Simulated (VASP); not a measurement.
Here is a VASP 6.6.1 calculation.

INCAR

```
SYSTEM = Fe
PREC = Accurate
ENCUT = 520
EDIFF = 1E-7
ISMEAR = -1
SIGMA = 0.03
LREAL = .FALSE.
LASPH = .TRUE.
NELM = 150
ALGO = Normal
ISIF = 2
LWAVE = .FALSE.
LCHARG = .TRUE.
ISPIN = 2
MAGMOM = 3
LORBIT = 11
LMAXMIX = 4
GGA = PE
LELF = .TRUE.
LVHAR = .TRUE.
NBANDS = 14
```

File KPOINTS:

```
Automatic mesh
0
G
  14 14 14
  0 0 0
```

File POSCAR:

```
Fe
1.0
    2.3678415350      0.0000000000      0.0000000000
    0.0000000000      2.3678415350      0.0000000000
    0.0000000000      0.0000000000      2.3678415350
Fe
1
Direct
    0.0000000000      0.0000000000      0.0000000000
```

Potentials or basis: VASP PAW PBE potentials, release 64 (Fe).

Run with:

```sh
$ cat potpaw_PBE.64/Fe/POTCAR > POTCAR
$ mpirun -np 1 vasp_std > vasp.out
```

Estimate the pressure.

0.5 GPa.

Estimate the site moments.

Fe +2.44 μB.

Predict the net moment.

2.45 μB per cell.

Time and hardware: the PBE single point behind this needed 32 s on one MPI rank of AMD EPYC 7R13 (Zen 3). The host was shared, so the time is rough.
